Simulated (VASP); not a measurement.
# MnO (Fm-3m) in VASP: single point with PBE

Aim: the single point of MnO with PBE.

Program: VASP 6.6.1. These are calculated values, not measurements. Logs are shortened: lines on timing, memory, paths and dates and some standing lists are left out, and cuts for length are marked.

## (1) The cell of the first run

The structure is cubic, space group Fm-3m (No. 225). The conventional cell has a = 4.445 Å, b = 4.445 Å, c = 4.445 Å, α = 90.00°, β = 90.00°, γ = 90.00°. Mn (site symmetry m-3m) has 6 O at 2.22 Å within 2.9 Å. O (site symmetry m-3m) has 6 Mn at 2.22 Å within 2.9 Å.

## (2) Single point, PBE, collinear spin, ferromagnetic start

Input file INCAR:

```
SYSTEM = MnO
PREC = Accurate
ENCUT = 600
EDIFF = 1E-6
ISMEAR = -1
SIGMA = 0.05
LREAL = .False.
LASPH = .True.
NELM = 200
ALGO = Normal
ISIF = 2
LWAVE = .False.
LCHARG = .True.
ISPIN = 2
MAGMOM = 4.5 0
LORBIT = 11
LMAXMIX = 4
GGA = PE
LELF = .True.
LVHAR = .True.
NBANDS = 20
GGA_COMPAT = .False.
```

Input file KPOINTS:

```
regular mesh
0
Gamma
  8 8 8
  0 0 0
```

Input file POSCAR:

```
MnO
1.0
    0.0000000000      2.2225000000      2.2225000000
    2.2225000000      0.0000000000      2.2225000000
    2.2225000000      2.2225000000      0.0000000000
Mn O
1 1
Direct
    0.0000000000      0.0000000000      0.0000000000
    0.5000000000      0.5000000000      0.5000000000
```

Potentials or basis: VASP PAW PBE potentials, release 64 (Mn_pv, O).

On the command line:

```console
> cat potpaw_PBE.64/Mn_pv/POTCAR potpaw_PBE.64/O/POTCAR > POTCAR
> mpirun -np 1 vasp_std > vasp.out
```

OUTCAR:

```text
SYSTEM = MnO
   PREC = Accurate
   ENCUT = 600
   EDIFF = 1E-6
   ISMEAR = -1
   LREAL = .False.
   LASPH = .True.
   NELM = 200
   ISIF = 2
   ISPIN = 2
   LORBIT = 11
   GGA = PE

 ion  position               nearest neighbor table
   1  0.000  0.000  0.000-   2 2.22   2 2.22   2 2.22   2 2.22   2 2.22   2 2.22
   2  0.500  0.500  0.500-   1 2.22   1 2.22   1 2.22   1 2.22   1 2.22   1 2.22

  LATTYP: Found a face centered cubic cell.
 ALAT       =     4.4450000000

  Lattice vectors:

 A1 = (   0.0000000000,   2.2225000000,   2.2225000000)
 A2 = (   2.2225000000,   0.0000000000,   2.2225000000)
 A3 = (   2.2225000000,   2.2225000000,   0.0000000000)

Analysis of symmetry for initial positions (statically):
=====================================================================
 Subroutine PRICEL returns:
 Original cell was already a primitive cell.

 Routine SETGRP: Setting up the symmetry group for a
 face centered cubic supercell.

 Subroutine GETGRP returns: Found 48 space group operations
 (whereof 48 operations were pure point group operations)
 out of a pool of 48 trial point group operations.

The static configuration has the point symmetry O_h .

Analysis of symmetry for dynamics (positions and initial velocities):
=====================================================================
 Subroutine PRICEL returns:
 Original cell was already a primitive cell.

 Routine SETGRP: Setting up the symmetry group for a
 face centered cubic supercell.

 Subroutine GETGRP returns: Found 48 space group operations
 (whereof 48 operations were pure point group operations)
 out of a pool of 48 trial point group operations.

The dynamic configuration has the point symmetry O_h .

Analysis of structural, dynamic, and magnetic symmetry:
=====================================================================
 Subroutine PRICEL returns:
 Original cell was already a primitive cell.

 Routine SETGRP: Setting up the symmetry group for a
 face centered cubic supercell.

 Subroutine GETGRP returns: Found 48 space group operations
 (whereof 48 operations were pure point group operations)
 out of a pool of 48 trial point group operations.

The overall configuration has the point symmetry O_h .

 Subroutine INISYM returns: Found 48 space group operations
 (whereof 48 operations are pure point group operations),
 and found     1 'primitive' translations

----------------------------------------------------------------------------------------

[... 113 lines left out ...]
  volume/ion in A,a.u.               =      10.98        74.08
  Fermi-wavevector in a.u.,A,eV,Ry     =   1.560059  2.948083 33.113628  2.433783
  Thomas-Fermi vector in A             =   2.663326
   LORBIT       =     11    0 simple, 1 ext, 2 COOP (PROOUT), +10 PAW based schemes
   GGA     = PE    functional components
   LHFCALC =     F    Hartree Fock is set to
   AEXX    =    0.0000 exact exchange contribution
   IVDW    =     0    specifies the selected vdW correction
   LEPSILON=     F    determine dielectric tensor
   LRPA    =     F    only Hartree local field effects (RPA)
 spin polarized calculation
  energy-cutoff  :      600.00
  volume of cell :       21.96
 maximum number of plane-waves:       754
 NGX is ok and might be reduce to    28

 number of electron      18.9999998 magnetization       4.7809855

 Free energy of the ion-electron system (eV)
  ---------------------------------------------------
  ext. energy  EPLUGINS =         0.00000000
  ---------------------------------------------------
  free energy    TOTEN  =       -16.40855346 eV

  energy without entropy =      -16.40100520  energy(sigma->0) =      -16.40477933

 E-fermi :   7.5092     XC(G=0): -11.8641

 val. band max:        7.5021586530   @ k =  -0.3750   0.5000   0.1250
 cond. band min:       7.5172971862   @ k =   0.3750   0.2500   0.0000
 fundamental gap:      0.0151385332
 Fermi energy:         7.5092210318

 spin component 1

 k-point     1 :       0.0000    0.0000    0.0000
  band No.  band energies     occupation
      1     -42.8234      1.00000
      2     -42.8234      1.00000
      3     -42.8234      1.00000
      4     -12.7269      1.00000
      5       3.7984      1.00000
      6       3.7984      1.00000
[... 541 lines left out ...]
     19      31.1679      0.00000
     20      32.2468      0.00000

 [... further k-points ...]

 spin component 2

 k-point     1 :       0.0000    0.0000    0.0000
  band No.  band energies     occupation
      1     -38.1509      1.00000
      2     -38.1509      1.00000
      3     -38.1509      1.00000
      4     -12.2827      1.00000
      5       4.1869      1.00000
      6       4.1869      1.00000
[... 541 lines left out ...]
     19      32.5836      0.00000
     20      32.9715      0.00000

 [... further k-points ...]

------------------------ aborting loop because EDIFF is reached ----------------------------------------

  FORCE on cell =-STRESS in cart. coord.  units (eV):
  Direction    XX          YY          ZZ          XY          YZ          ZX
  --------------------------------------------------------------------------------------
  -------------------------------------------------------------------------------------
  Total        0.0216534      0.0216534      0.0216534     -0.0000000      0.0000000     -0.0000000
  in kB        1.5800895      1.5800895      1.5800895     -0.0000000      0.0000000     -0.0000000
  external PRESSURE =       1.5800895 kB  Pullay stress =       0.0000000 kB

 VOLUME and BASIS-vectors are now :
 -----------------------------------------------------------------------------
  energy-cutoff  :      600.00
  volume of cell :       21.96
      direct lattice vectors                 reciprocal lattice vectors
     0.000000000  2.222500000  2.222500000    -0.224971879  0.224971879  0.224971879
     2.222500000  0.000000000  2.222500000     0.224971879 -0.224971879  0.224971879
     2.222500000  2.222500000  0.000000000     0.224971879  0.224971879 -0.224971879

 POSITION                                       TOTAL-FORCE (eV/Angst)
 -----------------------------------------------------------------------------------
      0.00000      0.00000      0.00000        -0.000000     -0.000000      0.000000
      2.22250      2.22250      2.22250         0.000000      0.000000     -0.000000
 -----------------------------------------------------------------------------------
    total drift:                                0.000000      0.000000      0.000000

  FREE ENERGIE OF THE ION-ELECTRON SYSTEM (eV)
  ---------------------------------------------------
  free  energy   TOTEN  =       -16.4085534557 eV

  energy  without entropy=      -16.4010051967  energy(sigma->0) =      -16.40477933

 total charge

# of ion       s       p       d       tot
------------------------------------------
    1        0.203   6.176   4.976  11.355
    2        1.558   3.417   0.000   4.975
--------------------------------------------------
tot          1.760   9.594   4.976  16.329

 magnetization (x)

# of ion       s       p       d       tot
------------------------------------------
    1        0.034   0.026   4.279   4.339
    2        0.030   0.173   0.000   0.203
--------------------------------------------------
tot          0.064   0.199   4.279   4.542
```

OSZICAR:

```text
N       E                     dE             d eps       ncg     rms          rms(c)
DAV:   1     0.179690563460E+03    0.17969E+03   -0.11169E+04  2328   0.122E+03
DAV:   2    -0.982650093443E+01   -0.18952E+03   -0.17619E+03  2348   0.346E+02
DAV:   3    -0.187147035010E+02   -0.88882E+01   -0.87966E+01  2648   0.800E+01
DAV:   4    -0.187817182480E+02   -0.67015E-01   -0.66993E-01  2624   0.713E+00
DAV:   5    -0.187822867364E+02   -0.56849E-03   -0.56848E-03  2608   0.660E-01    0.138E+01
DAV:   6    -0.166635391249E+02    0.21187E+01   -0.93295E+00  3100   0.331E+01    0.126E+01
DAV:   7    -0.164217900080E+02    0.24175E+00   -0.11749E+00  2708   0.150E+01    0.763E+00
DAV:   8    -0.164183939569E+02    0.33961E-02   -0.11271E-01  2560   0.248E+00    0.457E+00
DAV:   9    -0.164059281203E+02    0.12466E-01   -0.30175E-02  2512   0.192E+00    0.112E+00
DAV:  10    -0.164084952893E+02   -0.25672E-02   -0.50844E-03  2452   0.820E-01    0.173E-01
DAV:  11    -0.164085105520E+02   -0.15263E-04   -0.71175E-04  2648   0.223E-01    0.740E-02
DAV:  12    -0.164085392676E+02   -0.28716E-04   -0.25057E-05  2536   0.545E-02    0.320E-02
DAV:  13    -0.164085455542E+02   -0.62865E-05   -0.71605E-06  2616   0.244E-02    0.310E-02
DAV:  14    -0.164085533305E+02   -0.77764E-05   -0.40568E-06  2524   0.171E-02    0.645E-03
DAV:  15    -0.164085534557E+02   -0.12520E-06   -0.18724E-07  1416   0.381E-03
   1 F= -.16408553E+02 E0= -.16404779E+02  d E =-.754826E-02  mag=     4.7811
```

stdout:

```text
POSCAR found type information on POSCAR MnO
 POSCAR found :  2 types and       2 ions
 scaLAPACK will be used
 LDA part: xc-table for (Slater+PW92), standard interpolation
 POSCAR, INCAR and KPOINTS ok, starting setup
 FFT: planning ... GRIDC
 FFT: planning ... GRID_SOFT
 FFT: planning ... GRID
 WAVECAR not read
 entering main loop
```

It took 58 s on 1 thread of Intel Xeon 8481C, shared host; peak memory 0.18 GiB.

What came out:

```yaml
Free_energy: -16.4086 eV
Pressure: 0.2 GPa
Net_moment: 4.78 μB per cell
Site_moments: Mn +4.34; O +0.20 μB
Valence_electrons_inside_the_program's_atomic_spheres: Mn 11.36; O 4.97
```

Caveat: a cell with one magnetic atom can't hold antiferromagnetic order, which such compounds often take; semilocal functionals often make such compounds metallic where correlation or magnetic order opens a gap, which also shifts bond lengths. With open d or f shells a metallic result of PBE can be an artefact of self-interaction; +U or a hybrid may open a gap.
